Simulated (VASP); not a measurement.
# Mg2B3 (Pm-3m) in VASP: notebook

The runs below take Mg2B3 through relaxation of cell and atoms, single point, with PBE.

Everything below comes from runs of VASP 6.6.1. Logs are shortened: lines on timing, memory, paths and dates and some standing lists are left out, and cuts for length are marked.

### 1 The cell of the first run

Symmetry: Pm-3m, No. 221, cubic system. The conventional cell has a = 4.039 Å, b = 4.039 Å, c = 4.039 Å, α = 90.00°, β = 90.00°, γ = 90.00°. Within 2.7 Å of Mg (site symmetry m-3m) lie 6 B at 2.02 Å. Within 3.8 Å of Mg (site symmetry m-3m) lie 12 B at 2.86 Å and 8 Mg at 3.50 Å. B (site symmetry 4/mmm) has 2 Mg at 2.02 Å within 2.7 Å.

The cell was generated, and may not be a known phase.

### 2 Relaxation of cell and atoms, PBE

File INCAR:

```
SYSTEM = Mg2B3
PREC = Accurate
ENCUT = 600
EDIFF = 1E-7
ISMEAR = 0
SIGMA = 0.1
LREAL = .False.
LASPH = .True.
NELM = 120
ALGO = Normal
ISIF = 3
LWAVE = .False.
LCHARG = .False.
GGA = PE
IBRION = 2
NSW = 90
EDIFFG = -0.04
GGA_COMPAT = .False.
NELMIN = 4
```

File KPOINTS:

```
Automatic mesh
0
Gamma
  4 4 4
  0 0 0
```

File POSCAR:

```
Mg2B3
1.0
    4.0388916800      0.0000000000      0.0000000000
    0.0000000000      4.0388916800      0.0000000000
    0.0000000000      0.0000000000      4.0388916800
Mg B
2 3
Direct
    0.5000000000      0.5000000000      0.5000000000
    0.0000000000      0.0000000000      0.0000000000
    0.0000000000      0.5000000000      0.5000000000
    0.5000000000      0.0000000000      0.5000000000
    0.5000000000      0.5000000000      0.0000000000
```

Potentials or basis: VASP PAW PBE potentials, release 64 (Mg, B).

Run with:

```console
> cat potpaw_PBE.64/Mg/POTCAR potpaw_PBE.64/B/POTCAR > POTCAR
> mpirun -np 1 vasp_std > vasp.out
```

OUTCAR:

```text
SYSTEM = Mg2B3
   PREC = Accurate
   ENCUT = 600
   EDIFF = 1E-7
   ISMEAR = 0
   LREAL = .False.
   LASPH = .True.
   NELM = 120
   ISIF = 3
   GGA = PE
   IBRION = 2
   NSW = 90
   EDIFFG = -0.04
   NELMIN = 4

 ion  position               nearest neighbor table
   1  0.500  0.500  0.500-   3 2.02   4 2.02   5 2.02   5 2.02   4 2.02   3 2.02   2 3.50   2 3.50
                             2 3.50   2 3.50   2 3.50   2 3.50   2 3.50   2 3.50
   2  0.000  0.000  0.000-   3 2.86   4 2.86   5 2.86   3 2.86   4 2.86   3 2.86   5 2.86   3 2.86
                             4 2.86   5 2.86   4 2.86   5 2.86   1 3.50   1 3.50   1 3.50   1 3.50
   3  0.000  0.500  0.500-   1 2.02   1 2.02   2 2.86   2 2.86   2 2.86   2 2.86
   4  0.500  0.000  0.500-   1 2.02   1 2.02   2 2.86   2 2.86   2 2.86   2 2.86
   5  0.500  0.500  0.000-   1 2.02   1 2.02   2 2.86   2 2.86   2 2.86   2 2.86

  LATTYP: Found a simple cubic cell.
 ALAT       =     4.0388916800

  Lattice vectors:

 A1 = (   4.0388916800,   0.0000000000,   0.0000000000)
 A2 = (   0.0000000000,   4.0388916800,   0.0000000000)
 A3 = (   0.0000000000,   0.0000000000,   4.0388916800)

Analysis of symmetry for initial positions (statically):
=====================================================================
 Subroutine PRICEL returns:
 Original cell was already a primitive cell.

 Routine SETGRP: Setting up the symmetry group for a
 simple cubic supercell.

 Subroutine GETGRP returns: Found 48 space group operations
 (whereof 48 operations were pure point group operations)
 out of a pool of 48 trial point group operations.

The static configuration has the point symmetry O_h .

Analysis of symmetry for dynamics (positions and initial velocities):
=====================================================================
 Subroutine PRICEL returns:
 Original cell was already a primitive cell.

 Routine SETGRP: Setting up the symmetry group for a
 simple cubic supercell.

 Subroutine GETGRP returns: Found 48 space group operations
 (whereof 48 operations were pure point group operations)
 out of a pool of 48 trial point group operations.

The dynamic configuration has the point symmetry O_h .

 Subroutine INISYM returns: Found 48 space group operations
 (whereof 48 operations are pure point group operations),
 and found     1 'primitive' translations

----------------------------------------------------------------------------------------

                                     Primitive cell

  volume of cell :      65.8850

  direct lattice vectors                    reciprocal lattice vectors
     4.038891680  0.000000000  0.000000000     0.247592676  0.000000000  0.000000000
     0.000000000  4.038891680  0.000000000     0.000000000  0.247592676  0.000000000
     0.000000000  0.000000000  4.038891680     0.000000000  0.000000000  0.247592676

  length of vectors
     4.038891680  4.038891680  4.038891680     0.247592676  0.247592676  0.247592676

  position of ions in fractional coordinates (direct lattice)
     0.500000000  0.500000000  0.500000000
     0.000000000  0.000000000  0.000000000
     0.000000000  0.500000000  0.500000000
     0.500000000  0.000000000  0.500000000
     0.500000000  0.500000000  0.000000000

  ion indices of the primitive-cell ions
   primitive index   ion index
                 1           1
                 2           2
                 3           3
                 4           4
                 5           5

----------------------------------------------------------------------------------------

 KPOINTS: Automatic mesh

Automatic generation of k-mesh.
 Grid dimensions read from file:
 generate k-points for:    4    4    4

 Generating k-lattice:

  Cartesian coordinates                     Fractional coordinates (reciprocal lattice)
     0.061898169  0.000000000  0.000000000     0.250000000  0.000000000  0.000000000
     0.000000000  0.061898169  0.000000000     0.000000000  0.250000000  0.000000000
     0.000000000  0.000000000  0.061898169     0.000000000  0.000000000  0.250000000

  Length of vectors
     0.061898169  0.061898169  0.061898169

  Shift w.r.t. Gamma in fractional coordinates (k-lattice)
     0.000000000  0.000000000  0.000000000

 Subroutine IBZKPT returns following result:
 ===========================================

 Found     10 irreducible k-points:

 Following reciprocal coordinates:
            Coordinates               Weight
  0.000000  0.000000  0.000000      1.000000
  0.250000  0.000000  0.000000      6.000000
  0.500000  0.000000  0.000000      3.000000
  0.250000  0.250000  0.000000     12.000000
  0.500000  0.250000  0.000000     12.000000
  0.500000  0.500000  0.000000      3.000000
  0.250000  0.250000  0.250000      8.000000
  0.500000  0.250000  0.250000     12.000000
  0.500000  0.500000  0.250000      6.000000
  0.500000  0.500000  0.500000      1.000000
   k-points           NKPTS =     10   k-points in BZ     NKDIM =     10   number of bands    NBANDS=     10
   number of dos      NEDOS =    301   number of ions     NIONS =      5
   total plane-waves  NPLWV =  32768
   dimension x,y,z NGX =    32 NGY =   32 NGZ =   32
   dimension x,y,z NGXF=    64 NGYF=   64 NGZF=   64
   ions per type =               2   3
   NGX,Y,Z   is equivalent  to a cutoff of  13.17, 13.17, 13.17 a.u.
   NGXF,Y,Z  is equivalent  to a cutoff of  26.34, 26.34, 26.34 a.u.
 SYSTEM =  Mg2B3
   PREC   = accura    normal or accurate (medium, high low for compatibility)
   ISTART =      0    job   : 0-new  1-cont  2-samecut
   ICHARG =      2    charge: 1-file 2-atom 10-const
   ISPIN  =      1    spin polarized calculation?
   LNONCOLLINEAR =      F non collinear calculations
   LSORBIT =      F    spin-orbit coupling
   LASPH  =      T    aspherical Exc in radial PAW
   ENCUT  =  600.0 eV  44.10 Ry    6.64 a.u.   8.07  8.07  8.07*2*pi/ulx,y,z
   NELM   =    120;   NELMIN=  4; NELMDL= -5     # of ELM steps
   EDIFF  = 0.1E-06   stopping-criterion for ELM
   LREAL  =      F    real-space projection
   EDIFFG = -.4E-01   stopping-criterion for IOM
   NSW    =     90    number of steps for IOM
   IBRION =      2    ionic relax: 0-MD 1-quasi-New 2-CG
   NFREE  =      1    steps in history (QN), initial steepest desc. (CG)
   ISIF   =      3    stress and relaxation
   ISYM   =      2    0-nonsym 1-usesym 2-fastsym
   POTIM  = 0.5000    time-step for ionic-motion
   TEBEG  =    0.0;   TEEND  =   0.0 temperature during run
   PSTRESS=    0.0 pullay stress
   NELECT =      13.0000    total number of electrons
   NUPDOWN=      -1.0000    fix difference up-down
   EMIN   =  10.00;   EMAX   =-10.00  energy-range for DOS
   EFERMI =   0.00;   METHOD = LEGACY
   ISMEAR =     0;   SIGMA  =   0.10  broadening in eV -4-tet -1-fermi 0-gaus
   EFERMI_NEDOS =   21; number of points for ismear=-14 and -15
   IALGO  =     38    algorithm
   IMIX   =      4    mixing-type and parameters
     AMIX     =   0.40;   BMIX     =  1.00
     AMIX_MAG =   1.60;   BMIX_MAG =  1.00
  volume/ion in A,a.u.               =      13.18        88.92
  Fermi-wavevector in a.u.,A,eV,Ry     =   0.953075  1.801051 12.358879  0.908352
  Thomas-Fermi vector in A             =   2.081697
   LORBIT       =      0    0 simple, 1 ext, 2 COOP (PROOUT), +10 PAW based schemes
   GGA     = PE    functional components
   LHFCALC =     F    Hartree Fock is set to
   AEXX    =    0.0000 exact exchange contribution
   IVDW    =     0    specifies the selected vdW correction
   LEPSILON=     F    determine dielectric tensor
   LRPA    =     F    only Hartree local field effects (RPA)
 conjugate gradient relaxation of ions
 non-spin polarized calculation
 Gauss-broadening in eV      SIGMA  =   0.10
  energy-cutoff  :      600.00
  volume of cell :       65.89
 maximum number of plane-waves:      2272
   NGX = 17   NGY = 17   NGZ = 17

--------------------------------------- Ionic step        1  -------------------------------------------

 number of electron      12.9999998 magnetization

 Free energy of the ion-electron system (eV)
  ---------------------------------------------------
  ext. energy  EPLUGINS =         0.00000000
  ---------------------------------------------------
  free energy    TOTEN  =       -13.11290092 eV

  energy without entropy =      -13.10532786  energy(sigma->0) =      -13.10911439

 E-fermi :   3.6025     XC(G=0):  -9.8689

 val. band max:        3.4503227906   @ k =   0.5000   0.0000   0.0000
 cond. band min:       3.6698627469   @ k =   0.5000   0.2500   0.0000
 fundamental gap:      0.2195399563
 Fermi energy:         3.6024594179

 k-point     1 :       0.0000    0.0000    0.0000
  band No.  band energies     occupation
      1      -6.9175      2.00000
      2      -0.1658      2.00000
      3      -0.1658      2.00000
      4       0.4912      2.00000
      5       0.4912      2.00000
      6       0.4912      2.00000
      7       5.7984      0.00000
      8       6.0335      0.00000
      9       6.0335      0.00000
     10       6.0335      0.00000

 k-point     2 :       0.2500    0.0000    0.0000
  band No.  band energies     occupation
      1      -6.4454      2.00000
      2      -2.5308      2.00000
      3       0.0665      2.00000
      4       0.8976      2.00000
      5       0.8976      2.00000
      6       2.4242      2.00000
      7       4.8485      0.00000
      8       4.8485      0.00000
      9       5.0045      0.00000
     10       5.8709      0.00000

 k-point     3 :       0.5000    0.0000    0.0000
  band No.  band energies     occupation
      1      -5.4611      2.00000
      2      -4.3330      2.00000
      3       0.3588      2.00000
      4       1.6038      2.00000
      5       1.6038      2.00000
      6       3.4503      1.96857
      7       3.4503      1.96857
      8       4.1344      0.00000
      9       4.1611      0.00000
     10       4.2196      0.00000
[... 150 lines left out ...]
 POSITION                                       TOTAL-FORCE (eV/Angst)
 -----------------------------------------------------------------------------------
      2.12601      2.12601      2.12601        -0.000000      0.000000      0.000000
      0.00000      0.00000      0.00000         0.000000      0.000000      0.000000
      0.00000      2.12601      2.12601        -0.000000     -0.000000      0.000000
      2.12601     -0.00000      2.12601         0.000000     -0.000000      0.000000
      2.12601      2.12601      0.00000         0.000000      0.000000      0.000000
 -----------------------------------------------------------------------------------
    total drift:                                0.000000     -0.000000     -0.000000

  FREE ENERGIE OF THE ION-ELECTRON SYSTEM (eV)
  ---------------------------------------------------
  free  energy   TOTEN  =       -13.5739122553 eV

  energy  without entropy=      -13.5568270863  energy(sigma->0) =      -13.56536967

--------------------------------------- Ionic step        3  -------------------------------------------

 number of electron      12.9999998 magnetization

 Free energy of the ion-electron system (eV)
  ---------------------------------------------------
  ext. energy  EPLUGINS =         0.00000000
  ---------------------------------------------------
  free energy    TOTEN  =       -13.58782703 eV

  energy without entropy =      -13.57259163  energy(sigma->0) =      -13.58020933

 E-fermi :   2.3724     XC(G=0):  -9.1579

 val. band max:        2.3557438680   @ k =   0.5000   0.0000   0.0000
 cond. band min:       2.3768700348   @ k =   0.2500   0.2500   0.0000
 fundamental gap:      0.0211261668
 Fermi energy:         2.3723941605

 k-point     1 :       0.0000    0.0000    0.0000
  band No.  band energies     occupation
      1      -7.0535      2.00000
      2      -1.5254      2.00000
      3      -1.5254      2.00000
      4      -0.1918      2.00000
      5      -0.1918      2.00000
      6      -0.1918      2.00000
      7       3.7300      0.00000
      8       4.5833      0.00000
      9       4.5833      0.00000
     10       4.5833      0.00000

 k-point     2 :       0.2500    0.0000    0.0000
  band No.  band energies     occupation
      1      -6.6491      2.00000
      2      -3.2514      2.00000
      3      -1.3697      2.00000
      4       0.1577      2.00000
      5       0.1577      2.00000
      6       1.0897      2.00000
      7       3.6254      0.00000
      8       3.6254      0.00000
      9       3.7700      0.00000
     10       4.0088      0.00000

 k-point     3 :       0.5000    0.0000    0.0000
  band No.  band energies     occupation
      1      -5.8335      2.00000
      2      -4.7505      2.00000
      3      -1.1886      2.00000
      4       0.7461      2.00000
      5       0.7461      2.00000
      6       2.3557      1.18616
      7       2.4684      0.17445
      8       2.4684      0.17445
      9       2.7802      0.00000
     10       3.1021      0.00000
[... 102 lines left out ...]
 VOLUME and BASIS-vectors are now :
 -----------------------------------------------------------------------------
  energy-cutoff  :      600.00
  volume of cell :       80.21
      direct lattice vectors                 reciprocal lattice vectors
     4.312654697 -0.000000000  0.000000000     0.231875740 -0.000000000  0.000000000
     0.000000000  4.312654697  0.000000000     0.000000000  0.231875740  0.000000000
    -0.000000000 -0.000000000  4.312654697    -0.000000000  0.000000000  0.231875740

 POSITION                                       TOTAL-FORCE (eV/Angst)
 -----------------------------------------------------------------------------------
      2.15633      2.15633      2.15633        -0.000000     -0.000000      0.000000
      0.00000      0.00000      0.00000         0.000000     -0.000000      0.000000
      0.00000      2.15633      2.15633        -0.000000     -0.000000      0.000000
      2.15633     -0.00000      2.15633         0.000000      0.000000      0.000000
      2.15633      2.15633      0.00000         0.000000     -0.000000      0.000000
 -----------------------------------------------------------------------------------
    total drift:                                0.000000     -0.000000     -0.000000

  FREE ENERGIE OF THE ION-ELECTRON SYSTEM (eV)
  ---------------------------------------------------
  free  energy   TOTEN  =       -13.5878270309 eV

  energy  without entropy=      -13.5725916331  energy(sigma->0) =      -13.58020933

 reached required accuracy - stopping structural energy minimisation
```

Wall time 44 s (1 thread of Intel Xeon 8259CL, shared host); peak memory 0.18 GiB.

Results:

| Quantity | Value |
| --- | --- |
| Free energy | -13.5878 eV |
| Relaxed volume | 16.04 Å³/atom |
| Relaxed cell | a = 4.313 Å, b = 4.313 Å, c = 4.313 Å, α = 90.00°, β = 90.00°, γ = 90.00° |
| Space group after relaxing (to 0.1 Å) | Pm-3m (No. 221) |
| Energy gained by relaxing | 95.0 meV/atom |
| Ionic steps | 3 |
| Pressure after relaxing | -0.3 GPa |
| Band gap on the k mesh | zero (an odd number of electrons rules out a gap without spin polarisation) |

The path:
| step | energy change (eV) | largest force (eV/Å) | pressure (GPa) | volume (Å³) |
| --- | --- | --- | --- | --- |
| 1 | 0.0000 | 0.0000 | 13.30 | 65.89 |
| 2 | -0.4610 | 0.0000 | 1.70 | 76.87 |
| 3 | -0.4749 | 0.0000 | -0.31 | 80.21 |

Final structure:
```cif
data_structure
_symmetry_space_group_name_H-M 'P 1'
_symmetry_Int_Tables_number 1
_cell_length_a 4.3127
_cell_length_b 4.3127
_cell_length_c 4.3127
_cell_angle_alpha 90.000
_cell_angle_beta 90.000
_cell_angle_gamma 90.000
_cell_volume 80.21
loop_
_atom_site_label
_atom_site_type_symbol
_atom_site_fract_x
_atom_site_fract_y
_atom_site_fract_z
_atom_site_occupancy
Mg1 Mg 0.50000 0.50000 0.50000 1
Mg2 Mg 0.00000 0.00000 0.00000 1
B1 B 0.00000 0.50000 0.50000 1
B2 B 0.50000 0.00000 0.50000 1
B3 B 0.50000 0.50000 0.00000 1
```

Caveat: the k points lie up to 0.36 Å⁻¹ apart in the final cell, too coarse for converged energies and pressures of a metal; the volume moved by over 15 % at a fixed basis, so the end points are rough; an odd number of electrons without spin polarisation forces a metal; a magnetic or distorted state may lie lower.

### 3 Single point, PBE

This run uses another cell than the first one, of 15.81 Å³/atom.

File INCAR:

```
SYSTEM = Mg2B3
PREC = Accurate ; ENCUT = 600
EDIFF = 1E-6 ; ISMEAR = 0
SIGMA = 0.1 ; LREAL = .FALSE.
LASPH = .TRUE. ; NELM = 120
ALGO = Normal ; ISIF = 2
LWAVE = .FALSE. ; LCHARG = .FALSE.
GGA = PE ; NBANDS = 14
GGA_COMPAT = .FALSE.
```

File KPOINTS:

```
Automatic mesh
0
G
  10 10 10
  0 0 0
```

Changes to POSCAR since step 2:

```diff
@@ -2,5 +2,5 @@
 1.0
-    4.0388916800      0.0000000000      0.0000000000
-    0.0000000000      4.0388916800      0.0000000000
-    0.0000000000      0.0000000000      4.0388916800
+    4.2916877301      0.0000000000      0.0000000000
+    0.0000000000      4.2916877301      0.0000000000
+    0.0000000000      0.0000000000      4.2916877301
 Mg B
```

Potentials or basis: VASP PAW PBE potentials, release 64 (Mg, B).

Run with:

```console
> cat potpaw_PBE.64/Mg/POTCAR potpaw_PBE.64/B/POTCAR > POTCAR
> mpirun -np 1 vasp_std > vasp.out
```

It took 56 s on 1 thread of Intel Xeon 8259CL, shared host; peak memory 0.24 GiB.

Results (log left out):

* Free energy: -13.5106 eV
* Pressure: 0.1 GPa
* Band gap on the k mesh: zero (an odd number of electrons rules out a gap without spin polarisation)

Levels at points of the mesh, in eV from the Fermi level:
| k point | band 2 | band 3 | band 4 | band 5 | band 6 | band 7 | band 8 | band 9 | band 10 | band 11 |
| --- | --- | --- | --- | --- | --- | --- | --- | --- | --- | --- |
| (0.00, 0.00, 0.00) | -3.73 | -3.73 | -2.46 | -2.46 | -2.46 | 1.57 | 2.39 | 2.39 | 2.39 | 3.10 |
| (0.50, 0.00, 0.00) | -7.02 | -3.39 | -1.51 | -1.51 | 0.19 | 0.24 | 0.24 | 0.56 | 0.88 | 3.07 |
| (0.50, 0.50, 0.00) | -6.21 | -6.21 | -3.56 | -0.72 | -0.40 | 0.69 | 0.69 | 1.07 | 1.07 | 2.67 |
| (0.50, 0.50, 0.50) | -5.52 | -5.52 | -4.46 | -2.72 | -2.72 | -2.72 | 0.46 | 2.75 | 2.75 | 4.53 |

Caveat: an odd number of electrons without spin polarisation forces a metal; a magnetic or distorted state may lie lower.

The gap in the log of VASP goes by the Fermi energy; the results here count the filled bands.